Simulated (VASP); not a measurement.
# NbC7 (Pm-3m) in VASP: single point with PBE

Aim: the single point of NbC7 with PBE.

Everything below comes from runs of VASP 6.6.1. Logs are shortened: lines on timing, memory, paths and dates and some standing lists are left out, and cuts for length are marked.

**1. The cell of the first run**

The structure is cubic, space group Pm-3m (No. 221). Conventional cell: a = 5.586 Å, b = 5.586 Å, c = 5.586 Å, α = 90.00°, β = 90.00°, γ = 90.00°. Nb (site symmetry m-3m) has 6 C at 2.16 Å within 2.9 Å. Within 1.7 Å of C (site symmetry 4mm) lie 1 C at 1.27 Å. C (site symmetry m-3m) has 24 C at 4.00 Å and 8 Nb at 4.84 Å within 5.3 Å.

The cell was generated, and may not be a known phase.

**2. Single point, PBE**

Input file INCAR:

```
SYSTEM = NbC7
PREC = Accurate ; ENCUT = 600
EDIFF = 1E-6 ; ISMEAR = 0
SIGMA = 0.2 ; LREAL = .False.
LASPH = .True. ; NELM = 120
ALGO = Normal ; ISIF = 2
LWAVE = .False. ; LCHARG = .False.
GGA = PE ; NBANDS = 30
GGA_COMPAT = .False.
```

Input file KPOINTS:

```
Automatic mesh
0
Gamma
  4 4 4
  0 0 0
```

Input file POSCAR:

```
NbC7
1.0
    5.5862816530      0.0000000000      0.0000000000
    0.0000000000      5.5862816530      0.0000000000
    0.0000000000      0.0000000000      5.5862816530
Nb C
1 7
Direct
    0.0000000000      0.0000000000      0.0000000000
    0.3865596055      0.0000000000      0.0000000000
    0.6134403945      0.0000000000      0.0000000000
    0.0000000000      0.3865596055      0.0000000000
    0.0000000000      0.6134403945      0.0000000000
    0.0000000000      0.0000000000      0.3865596055
    0.0000000000      0.0000000000      0.6134403945
    0.5000000000      0.5000000000      0.5000000000
```

Potentials or basis: VASP PAW PBE potentials, release 64 (Nb_sv, C).

On the command line:

```sh
$ cat potpaw_PBE.64/Nb_sv/POTCAR potpaw_PBE.64/C/POTCAR > POTCAR
$ mpirun -np 1 vasp_std > vasp.out
```

OUTCAR:

```text
SYSTEM = NbC7
   PREC = Accurate
   ENCUT = 600
   EDIFF = 1E-6
   ISMEAR = 0
   LREAL = .False.
   LASPH = .True.
   NELM = 120
   ISIF = 2
   GGA = PE

 ion  position               nearest neighbor table
   1  0.000  0.000  0.000-   2 2.16   3 2.16   4 2.16   5 2.16   6 2.16   7 2.16
   2  0.387  0.000  0.000-   3 1.27   1 2.16
   3  0.613  0.000  0.000-   2 1.27   1 2.16
   4  0.000  0.387  0.000-   5 1.27   1 2.16
   5  0.000  0.613  0.000-   4 1.27   1 2.16
   6  0.000  0.000  0.387-   7 1.27   1 2.16
   7  0.000  0.000  0.613-   6 1.27   1 2.16
   8  0.500  0.500  0.500-

  LATTYP: Found a simple cubic cell.
 ALAT       =     5.5862816530

  Lattice vectors:

 A1 = (   5.5862816530,   0.0000000000,   0.0000000000)
 A2 = (   0.0000000000,   5.5862816530,   0.0000000000)
 A3 = (   0.0000000000,   0.0000000000,   5.5862816530)

Analysis of symmetry for initial positions (statically):
=====================================================================
 Subroutine PRICEL returns:
 Original cell was already a primitive cell.

 Routine SETGRP: Setting up the symmetry group for a
 simple cubic supercell.

 Subroutine GETGRP returns: Found 48 space group operations
 (whereof 48 operations were pure point group operations)
 out of a pool of 48 trial point group operations.

The static configuration has the point symmetry O_h .

Analysis of symmetry for dynamics (positions and initial velocities):
=====================================================================
 Subroutine PRICEL returns:
 Original cell was already a primitive cell.

 Routine SETGRP: Setting up the symmetry group for a
 simple cubic supercell.

 Subroutine GETGRP returns: Found 48 space group operations
 (whereof 48 operations were pure point group operations)
 out of a pool of 48 trial point group operations.

The dynamic configuration has the point symmetry O_h .

 Subroutine INISYM returns: Found 48 space group operations
 (whereof 48 operations are pure point group operations),
 and found     1 'primitive' translations

----------------------------------------------------------------------------------------

                                     Primitive cell

  volume of cell :     174.3285

  direct lattice vectors                    reciprocal lattice vectors
     5.586281653  0.000000000  0.000000000     0.179009950  0.000000000  0.000000000
     0.000000000  5.586281653  0.000000000     0.000000000  0.179009950  0.000000000
     0.000000000  0.000000000  5.586281653     0.000000000  0.000000000  0.179009950

  length of vectors
     5.586281653  5.586281653  5.586281653     0.179009950  0.179009950  0.179009950

  position of ions in fractional coordinates (direct lattice)
     0.000000000  0.000000000  0.000000000
     0.386559605  0.000000000  0.000000000
     0.613440395  0.000000000  0.000000000
     0.000000000  0.386559605  0.000000000
     0.000000000  0.613440395  0.000000000
     0.000000000  0.000000000  0.386559605
     0.000000000  0.000000000  0.613440395
     0.500000000  0.500000000  0.500000000

  ion indices of the primitive-cell ions
   primitive index   ion index
                 1           1
                 2           2
                 3           3
                 4           4
                 5           5
                 6           6
                 7           7
                 8           8

----------------------------------------------------------------------------------------

 KPOINTS: Automatic mesh

Automatic generation of k-mesh.
 Grid dimensions read from file:
 generate k-points for:    4    4    4

 Generating k-lattice:

  Cartesian coordinates                     Fractional coordinates (reciprocal lattice)
     0.044752488  0.000000000  0.000000000     0.250000000  0.000000000  0.000000000
     0.000000000  0.044752488  0.000000000     0.000000000  0.250000000  0.000000000
     0.000000000  0.000000000  0.044752488     0.000000000  0.000000000  0.250000000

  Length of vectors
     0.044752488  0.044752488  0.044752488

  Shift w.r.t. Gamma in fractional coordinates (k-lattice)
     0.000000000  0.000000000  0.000000000

 Subroutine IBZKPT returns following result:
 ===========================================

 Found     10 irreducible k-points:

 Following reciprocal coordinates:
            Coordinates               Weight
  0.000000  0.000000  0.000000      1.000000
  0.250000  0.000000  0.000000      6.000000
  0.500000  0.000000  0.000000      3.000000
  0.250000  0.250000  0.000000     12.000000
  0.500000  0.250000  0.000000     12.000000
  0.500000  0.500000  0.000000      3.000000
  0.250000  0.250000  0.250000      8.000000
  0.500000  0.250000  0.250000     12.000000
  0.500000  0.500000  0.250000      6.000000
  0.500000  0.500000  0.500000      1.000000
   k-points           NKPTS =     10   k-points in BZ     NKDIM =     10   number of bands    NBANDS=     30
   number of dos      NEDOS =    301   number of ions     NIONS =      8
   total plane-waves  NPLWV = 110592
   dimension x,y,z NGX =    48 NGY =   48 NGZ =   48
   dimension x,y,z NGXF=    96 NGYF=   96 NGZF=   96
   ions per type =               1   7
   NGX,Y,Z   is equivalent  to a cutoff of  14.28, 14.28, 14.28 a.u.
   NGXF,Y,Z  is equivalent  to a cutoff of  28.57, 28.57, 28.57 a.u.
 SYSTEM =  NbC7
   PREC   = accura    normal or accurate (medium, high low for compatibility)
   ISTART =      0    job   : 0-new  1-cont  2-samecut
   ICHARG =      2    charge: 1-file 2-atom 10-const
   ISPIN  =      1    spin polarized calculation?
   LNONCOLLINEAR =      F non collinear calculations
   LSORBIT =      F    spin-orbit coupling
   LASPH  =      T    aspherical Exc in radial PAW
   ENCUT  =  600.0 eV  44.10 Ry    6.64 a.u.  11.16 11.16 11.16*2*pi/ulx,y,z
   NELM   =    120;   NELMIN=  2; NELMDL= -5     # of ELM steps
   EDIFF  = 0.1E-05   stopping-criterion for ELM
   LREAL  =      F    real-space projection
   EDIFFG = 0.1E-04   stopping-criterion for IOM
   NSW    =      0    number of steps for IOM
   IBRION =     -1    ionic relax: 0-MD 1-quasi-New 2-CG
   NFREE  =      0    steps in history (QN), initial steepest desc. (CG)
   ISIF   =      2    stress and relaxation
   ISYM   =      2    0-nonsym 1-usesym 2-fastsym
   POTIM  = 0.5000    time-step for ionic-motion
   TEBEG  =    0.0;   TEEND  =   0.0 temperature during run
   PSTRESS=    0.0 pullay stress
   NELECT =      41.0000    total number of electrons
   NUPDOWN=      -1.0000    fix difference up-down
   EMIN   =  10.00;   EMAX   =-10.00  energy-range for DOS
   EFERMI =   0.00;   METHOD = LEGACY
   ISMEAR =     0;   SIGMA  =   0.20  broadening in eV -4-tet -1-fermi 0-gaus
   EFERMI_NEDOS =   21; number of points for ismear=-14 and -15
   IALGO  =     38    algorithm
   IMIX   =      4    mixing-type and parameters
     AMIX     =   0.40;   BMIX     =  1.00
     AMIX_MAG =   1.60;   BMIX_MAG =  1.00
  volume/ion in A,a.u.               =      21.79       147.05
  Fermi-wavevector in a.u.,A,eV,Ry     =   1.010524  1.909613 13.893708  1.021159
  Thomas-Fermi vector in A             =   2.143518
   LORBIT       =      0    0 simple, 1 ext, 2 COOP (PROOUT), +10 PAW based schemes
   GGA     = PE    functional components
   LHFCALC =     F    Hartree Fock is set to
   AEXX    =    0.0000 exact exchange contribution
   IVDW    =     0    specifies the selected vdW correction
   LEPSILON=     F    determine dielectric tensor
   LRPA    =     F    only Hartree local field effects (RPA)
 non-spin polarized calculation
 Gauss-broadening in eV      SIGMA  =   0.20
  energy-cutoff  :      600.00
  volume of cell :      174.33
 maximum number of plane-waves:      5846
 NGX is ok and might be reduce to    48

 number of electron      41.0000001 magnetization

 Free energy of the ion-electron system (eV)
  ---------------------------------------------------
  ext. energy  EPLUGINS =         0.00000000
  ---------------------------------------------------
  free energy    TOTEN  =       -55.24776705 eV

  energy without entropy =      -54.93878071  energy(sigma->0) =      -55.09327388

 E-fermi :  -1.5003     XC(G=0):  -7.2932

 val. band max:       -1.5019018440   @ k =   0.5000   0.0000   0.0000
 cond. band min:      -1.4760364405   @ k =   0.2500   0.2500   0.2500
 fundamental gap:      0.0258654035
 Fermi energy:        -1.5003231101

 k-point     1 :       0.0000    0.0000    0.0000
  band No.  band energies     occupation
      1     -56.2228      2.00000
      2     -32.2337      2.00000
      3     -32.2337      2.00000
      4     -32.2337      2.00000
      5     -13.9303      2.00000
      6     -13.6022      2.00000
[... 22 lines left out ...]
     29       6.2115      0.00000
     30       6.2995      0.00000

 k-point     2 :       0.2500    0.0000    0.0000
  band No.  band energies     occupation
      1     -56.2228      2.00000
      2     -32.2340      2.00000
      3     -32.2336      2.00000
      4     -32.2336      2.00000
      5     -13.8776      2.00000
      6     -13.6014      2.00000
[... 22 lines left out ...]
     29       5.7661      0.00000
     30       6.1825      0.00000

 k-point     3 :       0.5000    0.0000    0.0000
  band No.  band energies     occupation
      1     -56.2228      2.00000
      2     -32.2344      2.00000
      3     -32.2336      2.00000
      4     -32.2336      2.00000
      5     -13.8226      2.00000
      6     -13.6007      2.00000
[... 220 lines left out ...]
     29       4.2147      0.00000
     30       4.7606      0.00000

 k-point    10 :       0.5000    0.5000    0.5000
  band No.  band energies     occupation
      1     -56.2228      2.00000
      2     -32.2343      2.00000
      3     -32.2343      2.00000
      4     -32.2343      2.00000
      5     -13.5931      2.00000
      6     -13.5931      2.00000
[... 22 lines left out ...]
     29       3.8908      0.00000
     30       4.7160      0.00000

------------------------ aborting loop because EDIFF is reached ----------------------------------------

  FORCE on cell =-STRESS in cart. coord.  units (eV):
  Direction    XX          YY          ZZ          XY          YZ          ZX
  --------------------------------------------------------------------------------------
  -------------------------------------------------------------------------------------
  Total       -0.0188931     -0.0188931     -0.0188931      0.0000000     -0.0000000      0.0000000
  in kB       -0.1736385     -0.1736385     -0.1736385      0.0000000     -0.0000000      0.0000000
  external PRESSURE =      -0.1736385 kB  Pullay stress =       0.0000000 kB

 VOLUME and BASIS-vectors are now :
 -----------------------------------------------------------------------------
  energy-cutoff  :      600.00
  volume of cell :      174.33
      direct lattice vectors                 reciprocal lattice vectors
     5.586281653  0.000000000  0.000000000     0.179009950  0.000000000  0.000000000
     0.000000000  5.586281653  0.000000000     0.000000000  0.179009950  0.000000000
     0.000000000  0.000000000  5.586281653     0.000000000  0.000000000  0.179009950

 POSITION                                       TOTAL-FORCE (eV/Angst)
 -----------------------------------------------------------------------------------
      0.00000      0.00000      0.00000         0.000000      0.000000      0.000000
      2.15943      0.00000      0.00000        -0.121244      0.000000     -0.000000
      3.42685      0.00000      0.00000         0.121244      0.000000      0.000000
      0.00000      2.15943      0.00000         0.000000     -0.121244     -0.000000
      0.00000      3.42685      0.00000        -0.000000      0.121244     -0.000000
      0.00000      0.00000      2.15943         0.000000      0.000000     -0.121244
      0.00000      0.00000      3.42685         0.000000      0.000000      0.121244
      2.79314      2.79314      2.79314         0.000000      0.000000      0.000000
 -----------------------------------------------------------------------------------
    total drift:                                0.000000      0.000000      0.000000

  FREE ENERGIE OF THE ION-ELECTRON SYSTEM (eV)
  ---------------------------------------------------
  free  energy   TOTEN  =       -55.2477670480 eV

  energy  without entropy=      -54.9387807102  energy(sigma->0) =      -55.09327388
```

It took 2.9 min on 1 thread of Intel Xeon (Emerald Rapids), shared host; peak memory 0.34 GiB.

What came out:

```
Free energy            : -55.2478 eV
Pressure               : 0.0 GPa
Largest force          : 0.121 eV/Å
Band gap on the k mesh : zero (an odd number of electrons rules out a gap without spin polarisation)
```

Forces in eV/Å, atoms in the order of the input:
```
Nb   0.000  0.000  0.000
C   -0.121  0.000  0.000
C    0.121  0.000  0.000
C    0.000 -0.121  0.000
C    0.000  0.121  0.000
C    0.000  0.000 -0.121
C    0.000  0.000  0.121
C    0.000  0.000  0.000
```

Levels at points of the mesh, in eV from the Fermi level:
```
           k point  band 17  band 18  band 19  band 20  band 21  band 22  band 23  band 24
(0.00, 0.00, 0.00)    -0.89    -0.72    -0.72    -0.72     0.18     0.18     0.18     0.23
(0.50, 0.00, 0.00)    -0.78    -0.74    -0.74     0.00     0.00     0.11     0.11     0.19
(0.50, 0.50, 0.00)    -1.67    -0.29    -0.29    -0.12     0.04     0.18     0.18     2.17
(0.50, 0.50, 0.50)    -1.00    -0.11    -0.11    -0.11     0.11     0.11     0.11     3.19
```

Caveat: an odd number of electrons without spin polarisation forces a metal; a magnetic or distorted state may lie lower.

The gap in the log of VASP goes by the Fermi energy; the results here count the filled bands.